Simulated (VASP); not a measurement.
# TaAl (F-43m) in VASP: a series of runs

The runs below take TaAl through relaxation of cell and atoms, single point, with PBE.

All numbers are computed with VASP 6.6.1; they aren't measurements. Logs are shortened: lines on timing, memory, paths and dates and some standing lists are left out, and cuts for length are marked.

### Step 1. The cell of the first run

The structure is cubic, space group F-43m (No. 216). Conventional cell: a = 5.200 Å, b = 5.200 Å, c = 5.200 Å, α = 90.00°, β = 90.00°, γ = 90.00°. Within 3.0 Å of Ta (site symmetry -43m) lie 4 Al at 2.25 Å. Al (site symmetry -43m) has 4 Ta at 2.25 Å within 3.0 Å.

The cell was generated, and may not be a known phase.

### Step 2. Relaxation of cell and atoms, PBE

INCAR

```
PREC = Accurate ; ENCUT = 500
EDIFF = 1E-7 ; ISMEAR = 0
SIGMA = 0.1 ; LREAL = F
LASPH = T ; NELM = 120
ALGO = Normal ; ISIF = 3
LWAVE = F ; LCHARG = F
GGA = PE ; IBRION = 2
NSW = 90 ; EDIFFG = -0.04
GGA_COMPAT = F ; NELMIN = 4
```

KPOINTS

```
Automatic mesh
0
Gamma
  6 6 6
```

POSCAR

```
TaAl
1.0
    0.0000000000      2.6001531800      2.6001531800
    2.6001531800      0.0000000000      2.6001531800
    2.6001531800      2.6001531800      0.0000000000
Ta Al
1 1
Direct
    0.0000000000      0.0000000000      0.0000000000
    0.7500000000      0.7500000000      0.7500000000
```

Potentials or basis: VASP PAW PBE potentials, release 64 (Ta_pv, Al).

Run with:

```sh
> cat potpaw_PBE.64/Ta_pv/POTCAR potpaw_PBE.64/Al/POTCAR > POTCAR
> mpirun -np 1 vasp_std > vasp.out
```

OUTCAR:

```text
PREC = Accurate
   ENCUT = 500
   EDIFF = 1E-7
   ISMEAR = 0
   LREAL = F
   LASPH = T
   NELM = 120
   ISIF = 3
   GGA = PE
   IBRION = 2
   NSW = 90
   EDIFFG = -0.04
   NELMIN = 4

 ion  position               nearest neighbor table
   1  0.000  0.000  0.000-   2 2.25   2 2.25   2 2.25   2 2.25
   2  0.750  0.750  0.750-   1 2.25   1 2.25   1 2.25   1 2.25

  LATTYP: Found a face centered cubic cell.
 ALAT       =     5.2003063600

  Lattice vectors:

 A1 = (   0.0000000000,   2.6001531800,   2.6001531800)
 A2 = (   2.6001531800,   0.0000000000,   2.6001531800)
 A3 = (   2.6001531800,   2.6001531800,   0.0000000000)

Analysis of symmetry for initial positions (statically):
=====================================================================
 Subroutine PRICEL returns:
 Original cell was already a primitive cell.

 Routine SETGRP: Setting up the symmetry group for a
 face centered cubic supercell.

 Subroutine GETGRP returns: Found 24 space group operations
 (whereof 24 operations were pure point group operations)
 out of a pool of 48 trial point group operations.

The static configuration has the point symmetry T_d .

Analysis of symmetry for dynamics (positions and initial velocities):
=====================================================================
 Subroutine PRICEL returns:
 Original cell was already a primitive cell.

 Routine SETGRP: Setting up the symmetry group for a
 face centered cubic supercell.

 Subroutine GETGRP returns: Found 24 space group operations
 (whereof 24 operations were pure point group operations)
 out of a pool of 48 trial point group operations.

The dynamic configuration has the point symmetry T_d .

 Subroutine INISYM returns: Found 24 space group operations
 (whereof 24 operations are pure point group operations),
 and found     1 'primitive' translations

----------------------------------------------------------------------------------------

                                     Primitive cell

  volume of cell :      35.1582

  direct lattice vectors                    reciprocal lattice vectors
     0.000000000  2.600153180  2.600153180    -0.192296363  0.192296363  0.192296363
     2.600153180  0.000000000  2.600153180     0.192296363 -0.192296363  0.192296363
     2.600153180  2.600153180  0.000000000     0.192296363  0.192296363 -0.192296363

  length of vectors
     3.677171891  3.677171891  3.677171891     0.333067071  0.333067071  0.333067071

  position of ions in fractional coordinates (direct lattice)
     0.000000000  0.000000000  0.000000000
     0.750000000  0.750000000  0.750000000

  ion indices of the primitive-cell ions
   primitive index   ion index
                 1           1
                 2           2

----------------------------------------------------------------------------------------

 KPOINTS: Automatic mesh

Automatic generation of k-mesh.
 Grid dimensions read from file:
 generate k-points for:    6    6    6

 Generating k-lattice:

  Cartesian coordinates                     Fractional coordinates (reciprocal lattice)
    -0.032049394  0.032049394  0.032049394     0.166666667  0.000000000  0.000000000
     0.032049394 -0.032049394  0.032049394     0.000000000  0.166666667  0.000000000
     0.032049394  0.032049394 -0.032049394     0.000000000  0.000000000  0.166666667

  Length of vectors
     0.055511178  0.055511178  0.055511178

  Shift w.r.t. Gamma in fractional coordinates (k-lattice)
     0.000000000  0.000000000  0.000000000

 Subroutine IBZKPT returns following result:
 ===========================================

 Found     16 irreducible k-points:

 Following reciprocal coordinates:
            Coordinates               Weight
  0.000000  0.000000  0.000000      1.000000
  0.166667  0.000000  0.000000      8.000000
  0.333333  0.000000  0.000000      8.000000
  0.500000  0.000000  0.000000      4.000000
  0.166667  0.166667  0.000000      6.000000
  0.333333  0.166667  0.000000     24.000000
[... 8 lines left out ...]
 -0.333333  0.333333  0.166667     24.000000
 -0.333333  0.500000  0.166667     12.000000
   k-points           NKPTS =     16   k-points in BZ     NKDIM =     16   number of bands    NBANDS=     11
   number of dos      NEDOS =    301   number of ions     NIONS =      2
   total plane-waves  NPLWV =  21952
   dimension x,y,z NGX =    28 NGY =   28 NGZ =   28
   dimension x,y,z NGXF=    56 NGYF=   56 NGZF=   56
   ions per type =               1   1
   NGX,Y,Z   is equivalent  to a cutoff of  12.66, 12.66, 12.66 a.u.
   NGXF,Y,Z  is equivalent  to a cutoff of  25.32, 25.32, 25.32 a.u.
 SYSTEM =  unknown system
   PREC   = accura    normal or accurate (medium, high low for compatibility)
   ISTART =      0    job   : 0-new  1-cont  2-samecut
   ICHARG =      2    charge: 1-file 2-atom 10-const
   ISPIN  =      1    spin polarized calculation?
   LNONCOLLINEAR =      F non collinear calculations
   LSORBIT =      F    spin-orbit coupling
   LASPH  =      T    aspherical Exc in radial PAW
   ENCUT  =  500.0 eV  36.75 Ry    6.06 a.u.   6.70  6.70  6.70*2*pi/ulx,y,z
   NELM   =    120;   NELMIN=  4; NELMDL= -5     # of ELM steps
   EDIFF  = 0.1E-06   stopping-criterion for ELM
   LREAL  =      F    real-space projection
   EDIFFG = -.4E-01   stopping-criterion for IOM
   NSW    =     90    number of steps for IOM
   IBRION =      2    ionic relax: 0-MD 1-quasi-New 2-CG
   NFREE  =      1    steps in history (QN), initial steepest desc. (CG)
   ISIF   =      3    stress and relaxation
   ISYM   =      2    0-nonsym 1-usesym 2-fastsym
   POTIM  = 0.5000    time-step for ionic-motion
   TEBEG  =    0.0;   TEEND  =   0.0 temperature during run
   PSTRESS=    0.0 pullay stress
   NELECT =      14.0000    total number of electrons
   NUPDOWN=      -1.0000    fix difference up-down
   EMIN   =  10.00;   EMAX   =-10.00  energy-range for DOS
   EFERMI =   0.00;   METHOD = LEGACY
   ISMEAR =     0;   SIGMA  =   0.10  broadening in eV -4-tet -1-fermi 0-gaus
   EFERMI_NEDOS =   21; number of points for ismear=-14 and -15
   IALGO  =     38    algorithm
   IMIX   =      4    mixing-type and parameters
     AMIX     =   0.40;   BMIX     =  1.00
     AMIX_MAG =   1.60;   BMIX_MAG =  1.00
  volume/ion in A,a.u.               =      17.58       118.63
  Fermi-wavevector in a.u.,A,eV,Ry     =   1.204412  2.276010 19.736739  1.450609
  Thomas-Fermi vector in A             =   2.340138
   LORBIT       =      0    0 simple, 1 ext, 2 COOP (PROOUT), +10 PAW based schemes
   GGA     = PE    functional components
   LHFCALC =     F    Hartree Fock is set to
   AEXX    =    0.0000 exact exchange contribution
   IVDW    =     0    specifies the selected vdW correction
   LEPSILON=     F    determine dielectric tensor
   LRPA    =     F    only Hartree local field effects (RPA)
 conjugate gradient relaxation of ions
 non-spin polarized calculation
 Gauss-broadening in eV      SIGMA  =   0.10
  energy-cutoff  :      500.00
  volume of cell :       35.16
 maximum number of plane-waves:       911
   NGX = 13   NGY = 13   NGZ = 13

--------------------------------------- Ionic step        1  -------------------------------------------

 number of electron      14.0000000 magnetization

 Free energy of the ion-electron system (eV)
  ---------------------------------------------------
  ext. energy  EPLUGINS =         0.00000000
  ---------------------------------------------------
  free energy    TOTEN  =        -9.29749614 eV

  energy without entropy =       -9.28757531  energy(sigma->0) =       -9.29253572

 E-fermi :   5.7860     XC(G=0): -11.1410

 val. band max:        5.7626578969   @ k =  -0.1667   0.1667   0.0000
 cond. band min:       5.8173690361   @ k =   0.3333   0.1667   0.0000
 fundamental gap:      0.0547111393
 Fermi energy:         5.7860340210

 k-point     1 :       0.0000    0.0000    0.0000
  band No.  band energies     occupation
      1     -28.3205      2.00000
      2     -28.3205      2.00000
      3     -28.3205      2.00000
      4      -2.9604      2.00000
      5       4.0283      2.00000
      6       4.0283      2.00000
      7       4.0283      2.00000
      8       6.4556      0.00000
      9       6.4557      0.00000
     10      14.4478      0.00000
     11      14.4478      0.00000

 k-point     2 :       0.1667    0.0000    0.0000
  band No.  band energies     occupation
      1     -28.3555      2.00000
      2     -28.3253      2.00000
      3     -28.3253      2.00000
      4      -2.3999      2.00000
      5       3.6892      2.00000
      6       4.2447      2.00000
      7       4.2447      2.00000
      8       6.3186      0.00000
      9       6.3186      0.00000
     10      12.5698      0.00000
     11      15.0985      0.00000
[... 252 lines left out ...]
 POSITION                                       TOTAL-FORCE (eV/Angst)
 -----------------------------------------------------------------------------------
      3.31881      3.31881      6.63761         0.000000      0.000000      0.000000
      4.97821      4.97821      4.97821        -0.000000     -0.000000     -0.000000
 -----------------------------------------------------------------------------------
    total drift:                               -0.000000     -0.000000     -0.000000

  FREE ENERGIE OF THE ION-ELECTRON SYSTEM (eV)
  ---------------------------------------------------
  free  energy   TOTEN  =       -10.7819324498 eV

  energy  without entropy=      -10.7647562345  energy(sigma->0) =      -10.77334434

--------------------------------------- Ionic step        3  -------------------------------------------

 number of electron      14.0000000 magnetization

 Free energy of the ion-electron system (eV)
  ---------------------------------------------------
  ext. energy  EPLUGINS =         0.00000000
  ---------------------------------------------------
  free energy    TOTEN  =       -11.51585574 eV

  energy without entropy =      -11.49977645  energy(sigma->0) =      -11.50781609

 E-fermi :   2.6076     XC(G=0):  -9.2902

 val. band max:        2.4712343363   @ k =  -0.3333   0.3333   0.1667
 cond. band min:       2.6191036743   @ k =  -0.3333   0.3333   0.0000
 fundamental gap:      0.1478693379
 Fermi energy:         2.6075928006

 k-point     1 :       0.0000    0.0000    0.0000
  band No.  band energies     occupation
      1     -32.1307      2.00000
      2     -32.1307      2.00000
      3     -32.1307      2.00000
      4      -4.3916      2.00000
      5       1.4933      2.00000
      6       1.4933      2.00000
      7       1.4933      2.00000
      8       3.3176      0.00000
      9       3.3176      0.00000
     10       9.0770      0.00000
     11       9.6265      0.00000

 k-point     2 :       0.1667    0.0000    0.0000
  band No.  band energies     occupation
      1     -32.1358      2.00000
      2     -32.1315      2.00000
      3     -32.1315      2.00000
      4      -4.0312      2.00000
      5       1.2062      2.00000
      6       1.6251      2.00000
      7       1.6251      2.00000
      8       3.2539      0.00000
      9       3.2539      0.00000
     10       7.4980      0.00000
     11       9.4591      0.00000
[... 216 lines left out ...]
 POSITION                                       TOTAL-FORCE (eV/Angst)
 -----------------------------------------------------------------------------------
      0.00000      0.00000     -0.00000        -0.000000     -0.000000     -0.000000
      4.50366      4.50366      4.50366         0.000000      0.000000      0.000000
 -----------------------------------------------------------------------------------
    total drift:                               -0.000000     -0.000000     -0.000000

  FREE ENERGIE OF THE ION-ELECTRON SYSTEM (eV)
  ---------------------------------------------------
  free  energy   TOTEN  =       -11.5158557395 eV

  energy  without entropy=      -11.4997764453  energy(sigma->0) =      -11.50781609

 reached required accuracy - stopping structural energy minimisation
```

It took 18 s on 1 thread of Intel Xeon 8481C, shared host; peak memory 0.16 GiB.

Results:

* Free energy: -11.5159 eV
* Relaxed volume: 27.07 Å³/atom
* Relaxed cell: a = 4.246 Å, b = 4.246 Å, c = 4.246 Å, α = 60.00°, β = 60.00°, γ = 60.00°
* Space group after relaxing (to 0.1 Å): F-43m (No. 216)
* Energy gained by relaxing: 1109.2 meV/atom
* Ionic steps: 3
* Pressure after relaxing: -0.2 GPa
* Band gap on the k mesh: zero (bands 7 and 8 overlap by 0.67 eV)

Step by step:
| step | energy change (eV) | largest force (eV/Å) | pressure (GPa) | volume (Å³) |
| --- | --- | --- | --- | --- |
| 1 | 0.0000 | 0.0000 | 52.22 | 35.16 |
| 2 | -1.4844 | 0.0000 | -9.52 | 73.11 |
| 3 | -2.2184 | 0.0000 | -0.23 | 54.13 |

Final structure:
```yaml
crystal:
  lattice:
    - [0.00000, 3.00244, 3.00244]
    - [3.00244, 0.00000, 3.00244]
    - [3.00244, 3.00244, 0.00000]
  atoms:
    - { symbol: Ta, position: [0.00000, 0.00000, 0.00000] }
    - { symbol: Al, position: [0.75000, 0.75000, 0.75000] }
```

Levels at points of the mesh, in eV from the Fermi level:
```
           k point  band 3  band 4  band 5  band 6  band 7  band 8  band 9  band 10  band 11
(0.00, 0.00, 0.00)  -34.74   -7.00   -1.11   -1.11   -1.11    0.71    0.71     6.47     7.02
(0.50, 0.00, 0.00)  -34.74   -5.02   -2.33   -0.84   -0.84    1.05    1.15     1.15     4.90
(0.50, 0.50, 0.00)  -34.75   -4.00   -2.98   -0.37    0.46    0.46    0.75     1.54     2.44
```

Caveat: the volume moved by over 15 % at a fixed basis, so the end points are rough; spin-orbit coupling is left out, which moves the levels of the heavy elements.

### Step 3. Single point, PBE

This run uses another cell than the first one, of 26.96 Å³/atom.

INCAR

```
SYSTEM = TaAl
  ALGO = Normal
  EDIFF = 1E-6
  ENCUT = 500
  GGA = PE
  GGA_COMPAT = .FALSE.
  ISIF = 2
  ISMEAR = 0
  LASPH = .TRUE.
  LCHARG = .FALSE.
  LREAL = .FALSE.
  LWAVE = .FALSE.
  NBANDS = 14
  NELM = 120
  PREC = Accurate
  SIGMA = 0.1
```

KPOINTS

```
k-points
0
G
  6 6 6
  0 0 0
```

POSCAR

```
TaAl
1.0
    0.0000000000      2.9984547242      2.9984547242
    2.9984547242      0.0000000000      2.9984547242
    2.9984547242      2.9984547242      0.0000000000
Ta Al
1 1
Direct
    0.0000000000      0.0000000000      0.0000000000
    0.7500000000      0.7500000000      0.7500000000
```

Potentials or basis: VASP PAW PBE potentials, release 64 (Ta_pv, Al).

Run with:

```sh
> cat potpaw_PBE.64/Ta_pv/POTCAR potpaw_PBE.64/Al/POTCAR > POTCAR
> mpirun -np 1 vasp_std > vasp.out
```

OUTCAR:

```text
SYSTEM = TaAl
   EDIFF = 1E-6
   ENCUT = 500
   GGA = PE
   ISIF = 2
   ISMEAR = 0
   LASPH = .TRUE.
   LREAL = .FALSE.
   NELM = 120
   PREC = Accurate

 ion  position               nearest neighbor table
   1  0.000  0.000  0.000-   2 2.60   2 2.60   2 2.60   2 2.60
   2  0.750  0.750  0.750-   1 2.60   1 2.60   1 2.60   1 2.60

  LATTYP: Found a face centered cubic cell.
 ALAT       =     5.9969094484

  Lattice vectors:

 A1 = (   0.0000000000,   2.9984547242,   2.9984547242)
 A2 = (   2.9984547242,   0.0000000000,   2.9984547242)
 A3 = (   2.9984547242,   2.9984547242,   0.0000000000)

Analysis of symmetry for initial positions (statically):
=====================================================================
 Subroutine PRICEL returns:
 Original cell was already a primitive cell.

 Routine SETGRP: Setting up the symmetry group for a
 face centered cubic supercell.

 Subroutine GETGRP returns: Found 24 space group operations
 (whereof 24 operations were pure point group operations)
 out of a pool of 48 trial point group operations.

The static configuration has the point symmetry T_d .

[... 163 lines left out ...]
      4      -4.3831      2.00000
      5       1.5120      2.00000
      6       1.5120      2.00000
      7       1.5120      2.00000
      8       3.3420      0.00000
      9       3.3420      0.00000
     10       9.1233      0.00000
     11       9.6643      0.00000
     12       9.6643      0.00000
     13       9.6643      0.00000
     14      11.5560      0.00000
[... 241 lines left out ...]
      1     -32.1182      2.00000
      2     -32.1115      2.00000
      3     -32.1086      2.00000
      4      -1.3810      2.00000
      5       0.1648      2.00000
      6       1.6191      2.00000
      7       2.1293      2.00000
      8       3.2672      0.00000
      9       3.5774      0.00000
     10       3.9606      0.00000
     11       5.1877      0.00000
     12       6.3178      0.00000
     13      11.1656      0.00000
     14      11.6646      0.00000

------------------------ aborting loop because EDIFF is reached ----------------------------------------

  FORCE on cell =-STRESS in cart. coord.  units (eV):
  Direction    XX          YY          ZZ          XY          YZ          ZX
  --------------------------------------------------------------------------------------
  -------------------------------------------------------------------------------------
  Total        0.0124076      0.0124076      0.0124076      0.0000000      0.0000000      0.0000000
  in kB        0.3687016      0.3687016      0.3687016      0.0000000      0.0000000      0.0000000
  external PRESSURE =       0.3687016 kB  Pullay stress =       0.0000000 kB

 VOLUME and BASIS-vectors are now :
 -----------------------------------------------------------------------------
  energy-cutoff  :      500.00
  volume of cell :       53.92
      direct lattice vectors                 reciprocal lattice vectors
     0.000000000  2.998454724  2.998454724    -0.166752560  0.166752560  0.166752560
     2.998454724  0.000000000  2.998454724     0.166752560 -0.166752560  0.166752560
     2.998454724  2.998454724  0.000000000     0.166752560  0.166752560 -0.166752560

 POSITION                                       TOTAL-FORCE (eV/Angst)
 -----------------------------------------------------------------------------------
      0.00000      0.00000      0.00000        -0.000000     -0.000000     -0.000000
      4.49768      4.49768      4.49768         0.000000      0.000000      0.000000
 -----------------------------------------------------------------------------------
    total drift:                               -0.000000     -0.000000     -0.000000

  FREE ENERGIE OF THE ION-ELECTRON SYSTEM (eV)
  ---------------------------------------------------
  free  energy   TOTEN  =       -11.5207688475 eV

  energy  without entropy=      -11.5048073104  energy(sigma->0) =      -11.51278808
```

stdout:

```text
POSCAR found type information on POSCAR TaAl
 POSCAR found :  2 types and       2 ions
 scaLAPACK will be used
 LDA part: xc-table for (Slater+PW92), standard interpolation
 POSCAR, INCAR and KPOINTS ok, starting setup
 FFT: planning ... GRIDC
 FFT: planning ... GRID_SOFT
 FFT: planning ... GRID
 WAVECAR not read
 entering main loop
```

Wall time 9.6 s (1 thread of Intel Xeon 8481C, shared host); peak memory 0.17 GiB.

Results:

```
Free energy            : -11.5208 eV
Pressure               : 0.0 GPa
Band gap on the k mesh : zero (bands 7 and 8 overlap by 0.67 eV)
```

Levels at points of the mesh, in eV from the Fermi level:
```
           k point  band 4  band 5  band 6  band 7  band 8  band 9  band 10  band 11
(0.00, 0.00, 0.00)   -7.01   -1.12   -1.12   -1.12    0.71    0.71     6.49     7.03
(0.50, 0.00, 0.00)   -5.03   -2.34   -0.85   -0.85    1.05    1.16     1.16     4.91
(0.50, 0.50, 0.00)   -4.00   -2.99   -0.37    0.46    0.46    0.75     1.54     2.45
```

Caveat: spin-orbit coupling is left out, which moves the levels of the heavy elements.

The gap in the log of VASP goes by the Fermi energy; the results here count the filled bands.